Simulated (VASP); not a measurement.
Wanted: the native input for a VASP 6.6.1 run.

```yaml
Task: single point
Functional: PBEsol
Potentials_or_basis: VASP PAW PBE potentials, release 64 (Li_sv, F)
Cutoff: 520 eV
k_mesh: 9 × 9 × 2
Occupations: gaussian, width 0.02 eV
Spin: no spin polarisation
Dipole_correction: no
Further_INCAR_settings: LREAL = Auto; ALGO = Normal; EDIFF = 1e-06; NBANDS = 60
```

The structure of LiF lies in POSCAR:

```
LiF
1.0
    3.0646216026      0.0000000000      0.0000000000
   -1.5323108013      2.6540401609      0.0000000000
    0.0000000000      0.0000000000     22.1486612541
Li F
9 9
Direct
    0.0000000000      0.0000000000      0.0001602510
    0.3333333333      0.6666666667      0.1104100825
    0.0000000000      0.0000000000      0.2209780710
    0.6666666667      0.3333333333      0.3327806871
    0.3333333333      0.6666666667      0.4442618443
    0.6666666667      0.3333333333      0.5547946980
    0.0000000000      0.0000000000      0.6663326839
    0.6666666667      0.3333333333      0.7768571995
    0.3333333333      0.6666666667      0.8886656935
    0.0000000000      0.0000000000      0.0841661818
    0.3333333333      0.6666666667      0.1944652193
    0.0000000000      0.0000000000      0.3056783537
    0.6666666667      0.3333333333      0.4174356043
    0.3333333333      0.6666666667      0.5282891320
    0.6666666667      0.3333333333      0.6394816815
    0.0000000000      0.0000000000      0.7503628822
    0.6666666667      0.3333333333      0.8615615938
    0.3333333333      0.6666666667      0.9733181406
```

The input as run:

INCAR

```
SYSTEM = LiF
  PREC = Accurate
  ENCUT = 520
  EDIFF = 1E-6
  ISMEAR = 0
  SIGMA = 0.02
  LREAL = Auto
  LASPH = .TRUE.
  NELM = 80
  ALGO = Normal
  ISIF = 2
  LWAVE = .FALSE.
  LCHARG = .TRUE.
  GGA = PS
  LELF = .TRUE.
  LVHAR = .TRUE.
  NBANDS = 60
```

KPOINTS

```
Automatic mesh
0
G
  9 9 2
  0 0 0
```

Potentials or basis: VASP PAW PBE potentials, release 64 (Li_sv, F).

The run is started by

```bash
$ cat potpaw_PBE.64/Li_sv/POTCAR potpaw_PBE.64/F/POTCAR > POTCAR
$ mpirun -np 1 vasp_std > vasp.out
```

Results of the run:

```json
{"Largest force": "0.009 eV/Å", "Band gap on the k mesh": "7.64 eV"}
```

Caveat: the PAW data sets were made with another functional, which shifts forces and pressure a little.

Run time: 8.9 min on 1 thread of Oxide Virtual Turin-like Processor, on a shared host, peak memory 0.33 GiB.
